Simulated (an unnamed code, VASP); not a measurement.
# Two plane-wave programs on Ag2O

INCAR

```
PREC = Accurate
ENCUT = 600
EDIFF = 1E-6
ISMEAR = -1
SIGMA = 0.02
LREAL = F
LASPH = T
NELM = 120
ALGO = Normal
ISIF = 2
LWAVE = F
LCHARG = F
GGA = PE
NBANDS = 37
GGA_COMPAT = F
```

Contents of KPOINTS:

```
Automatic mesh
0
Gamma
  4 4 4
```

Contents of POSCAR:

```
Ag2O
1.0
    4.9065164277      0.0000000000      0.0000000000
    0.0000000000      4.9065164277      0.0000000000
    0.0000000000      0.0000000000      4.9065164277
Ag O
4 2
Direct
    0.2500000000      0.2500000000      0.2500000000
    0.2500000000      0.7500000000      0.7500000000
    0.7500000000      0.7500000000      0.2500000000
    0.7500000000      0.2500000000      0.7500000000
    0.0000000000      0.0000000000      0.0000000000
    0.5000000000      0.5000000000      0.5000000000
```

Input for the unnamed code:

```yaml
crystal:
  lattice:
    - [4.9065164277, 0.0, 0.0]
    - [0.0, 4.9065164277, 0.0]
    - [0.0, 0.0, 4.9065164277]
  atoms:
    - { symbol: Ag, position: [0.25, 0.25, 0.25] }
    - { symbol: Ag, position: [0.25, 0.75, 0.75] }
    - { symbol: Ag, position: [0.75, 0.75, 0.25] }
    - { symbol: Ag, position: [0.75, 0.25, 0.75] }
    - { symbol: O, position: [0.0, 0.0, 0.0] }
    - { symbol: O, position: [0.5, 0.5, 0.5] }
kpoints:
  mp_grid: { grid: [4, 4, 4] }
hamiltonian:
  xc: pbe
scf:
  occupations: { method: fermi_dirac, width: 0.02 }
  n_extra_bands: 5
output:
  forces: true
  stress: true
  eigenvalues: true
```

Alike in both runs: task single point; functional PBE; k mesh 4 × 4 × 4; occupations fermi-dirac, width 0.02 eV; no spin polarisation.

|  | VASP | unnamed code |
| --- | --- | --- |
| version | VASP 6.6.1 | unnamed code |
| potentials or method | VASP PAW PBE potentials, release 64 (Ag, O) | plane waves, PAW |
| plane-wave cutoff (eV) | 600 | 420 |
| valence electrons in the cell | 56 | 88 |

```csv
,VASP,unnamed code,unnamed code less VASP
pressure (GPa),-3.6,-3.5,+0.13
```

With one functional, cell and mesh, what is left measures potentials, basis and numerics. VASP's potentials hold 56 valence electrons a cell and the unnamed code's 88, so a difference there can come from the potentials and not from the codes.

How long it took:

|  | unnamed code | VASP |
| --- | --- | --- |
| wall time | 1.6 s | not given |
| run on | 2 threads | 1 core |
| processor | Arm Neoverse V2 | Intel Xeon 6975P-C (Granite Rapids) |
| launch command | `dft run input.yaml --threads 2 --pin off --max-ram 3686MiB --backend cpu --events-out ev --progress --plain --runs-dir out` | `mpirun -np 1 vasp_std > vasp.out` |

Each time is that of a single run on a shared host, so it is rough. A run may also have computed things that aren't shown. The unnamed code was a development build. These times show the scale of the cost.
